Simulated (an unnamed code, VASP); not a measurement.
# Si3C: VASP beside the unnamed code

INCAR

```
  PREC = Accurate
  ENCUT = 600
  EDIFF = 1E-6
  ISMEAR = 0
  SIGMA = 0.1
  LREAL = F
  LASPH = T
  NELM = 60
  ALGO = Normal
  ISIF = 3
  LWAVE = F
  LCHARG = F
  GGA = PE
  IBRION = 2
  NSW = 90
  EDIFFG = -0.04
```

Contents of KPOINTS:

```
Automatic mesh
0
Gamma
  6 6 4
```

The input POSCAR:

```
Si3C
1.0
    3.4565122700      0.0000000000      0.0000000000
    0.0000000000      3.4565122700      0.0000000000
    0.0000000000      0.0000000000      4.8882465400
Si C
3 1
Direct
    0.5000000000      0.0000000000      0.7500000000
    0.0000000000      0.5000000000      0.2500000000
    0.5000000000      0.5000000000      0.0000000000
    0.0000000000      0.0000000000      0.5000000000
```

Input for the unnamed code:

```yaml
crystal:
  lattice:
    - [3.45651227, 0.0, 0.0]
    - [0.0, 3.45651227, 0.0]
    - [0.0, 0.0, 4.88824654]
  atoms:
    - { symbol: Si, position: [0.5, 0.0, 0.75] }
    - { symbol: Si, position: [0.0, 0.5, 0.25] }
    - { symbol: Si, position: [0.5, 0.5, 0.0] }
    - { symbol: C, position: [0.0, 0.0, 0.5] }
basis:
  ecutwfc: 420
kpoints:
  mp_grid: { grid: [6, 6, 4] }
hamiltonian:
  xc: pbe
scf:
  occupations: { method: gaussian, width: 0.1 }
  lower_state_search: "off"
output:
  forces: true
  stress: true
  eigenvalues: true
relax:
  adjacent_minimum: "off"
  f_tol: 0.04
  max_steps: 70
  cell: { stress_tol: 0.4 }
```

Alike in both runs: task relaxation of cell and atoms; functional PBE; k mesh 6 × 6 × 4; occupations gaussian, width 0.1 eV; no spin polarisation.

|  | VASP | unnamed code |
| --- | --- | --- |
| version | VASP 6.6.1 | unnamed code |
| potentials or method | VASP PAW PBE potentials, release 64 (Si, C) | scalar-relativistic, plane waves, PAW |
| plane-wave cutoff (eV) | 600 | 420 |
| valence electrons in the cell | 16 | 16 |

The unnamed code gave:

```
gap on the k mesh at the Fermi level, each at its own relaxed structure (eV)  : none
relaxed volume (Å³/atom)                                                      : 14.88
relaxed length of the cell vector where the two differ most in proportion (Å) : 3.442
```

Which values does VASP return?

gap on the k mesh at the Fermi level, each at its own relaxed structure (eV): none; relaxed volume (Å³/atom): 14.84; relaxed length of the cell vector where the two differ most in proportion (Å): 3.438.

A gap of «none» marks a metal or a gap that the smearing closes.

Run times:

- unnamed code: 23 s of wall time on 1 thread of an Intel Xeon at 2.5 GHz (Skylake/Cascade Lake), started by `dft run input.yaml --threads 1 --pin off --max-ram 2560MiB --backend cpu --events-out ev --progress --plain --runs-dir out`.

Each run was timed once on a host shared with other jobs, which can slow it. The unnamed code's time covers its whole relaxation, of 5 steps. The unnamed code was a development build. These times show the scale of the cost.
